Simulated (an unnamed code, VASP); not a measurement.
# Two plane-wave programs on ScSbPt3

File POSCAR:

```
ScSbPt3
1.0
    4.4474276834      0.0000000000      0.0000000000
    0.0000000000      4.4474276834      0.0000000000
    0.0000000000      0.0000000000      4.4474276834
Sc Sb Pt
1 1 3
Direct
    0.0000000000      0.0000000000      0.0000000000
    0.5000000000      0.5000000000      0.5000000000
    0.0000000000      0.5000000000      0.5000000000
    0.5000000000      0.0000000000      0.5000000000
    0.5000000000      0.5000000000      0.0000000000
```

File INCAR.step1:

```
SYSTEM = ScSbPt3
ALGO     = Normal         ! electronic algorithm
EDIFF    = 1E-4           ! SCF threshold, eV
ENCUT    = 600            ! plane-wave cutoff, eV
GGA      = PE             ! functional
ISMEAR   = 0              ! smearing method
LASPH    = .True.         ! aspherical terms in the spheres
LCHARG   = .False.        ! write CHGCAR
LREAL    = .False.        ! projectors in reciprocal space
LWAVE    = .True.         ! write WAVECAR
NELM     = 100            ! most SCF steps
PREC     = Accurate       ! precision mode
SIGMA    = 0.1            ! smearing width, eV
```

The input INCAR.step2:

```
SYSTEM = ScSbPt3
ALGO     = Normal         ! electronic algorithm
EDIFF    = 1E-6           ! SCF threshold, eV
EDIFFG   = -0.04          ! ionic threshold
ENCUT    = 600            ! plane-wave cutoff, eV
IBRION   = 2              ! ionic algorithm
ISIF     = 3              ! what is computed and relaxed
ISMEAR   = 0              ! smearing method
ISTART   = 1            
LASPH    = .True.         ! aspherical terms in the spheres
LCHARG   = .False.        ! write CHGCAR
LMIXTAU  = .True.       
LREAL    = .False.        ! projectors in reciprocal space
LWAVE    = .False.        ! write WAVECAR
METAGGA  = R2SCAN         ! meta-GGA
NELM     = 100            ! most SCF steps
NSW      = 90             ! ionic steps
PREC     = Accurate       ! precision mode
SIGMA    = 0.1            ! smearing width, eV
```

File KPOINTS:

```
k-points
0
Gamma
  4 4 4
  0 0 0
```

Input for the unnamed code:

```yaml
crystal:
  lattice:
    - [4.4474276834, 0.0, 0.0]
    - [0.0, 4.4474276834, 0.0]
    - [0.0, 0.0, 4.4474276834]
  atoms:
    - { symbol: Sc, position: [0.0, 0.0, 0.0] }
    - { symbol: Sb, position: [0.5, 0.5, 0.5] }
    - { symbol: Pt, position: [0.0, 0.5, 0.5] }
    - { symbol: Pt, position: [0.5, 0.0, 0.5] }
    - { symbol: Pt, position: [0.5, 0.5, 0.0] }
basis:
  ecutwfc: 500
kpoints:
  mp_grid: { grid: [4, 4, 4] }
hamiltonian:
  xc: r2scan
scf:
  occupations: { method: gaussian, width: 0.1 }
  lower_state_search: "off"
output:
  forces: true
  stress: true
  eigenvalues: true
relax:
  adjacent_minimum: "off"
  f_tol: 0.04
  max_steps: 70
  cell: { stress_tol: 0.4 }
```

Alike in both runs: task relaxation of cell and atoms; functional r2SCAN; k mesh 4 × 4 × 4; occupations gaussian, width 0.1 eV; no spin polarisation.

|  | VASP | unnamed code |
| --- | --- | --- |
| version | VASP 6.6.1 | unnamed code |
| potentials or method | VASP PAW PBE potentials, release 64 (Sc_sv, Sb, Pt), cutoff 600 eV | scalar-relativistic, plane waves, PAW |
| valence electrons in the cell | 46 | 80 |

VASP gave:

```
gap on the k mesh at the Fermi level, each at its own relaxed structure (eV) : none
relaxed volume (Å³/atom)                                                     : 23.10
relaxed cell length with the largest relative difference (Å)                 : 4.870
```

Problem. Estimate the unnamed code's values.

Solution. gap on the k mesh at the Fermi level, each at its own relaxed structure (eV): none; relaxed volume (Å³/atom): 23.11; relaxed cell length with the largest relative difference (Å): 4.870.

VASP's potentials were made for PBE, not for r2SCAN. A gap of «none» marks a metal or a gap that the smearing closes. VASP's potentials hold 46 valence electrons a cell and the unnamed code's 80, so a difference there can come from the potentials and not from the codes.

Spin-orbit coupling is off throughout. Noted on VASP's run: the volume moved by over 15 %.

How long it took:

- unnamed code: 54 s of wall time on 1 thread of an Arm Neoverse V1, started by `dft run input.yaml --threads 1 --pin off --max-ram 2560MiB --backend cpu --events-out ev --progress --plain --runs-dir out`.

Each run was timed once on a shared host, so it is rough. The unnamed code's time covers its whole relaxation, of 6 steps. The unnamed code was a development build. These times show the scale of the cost.
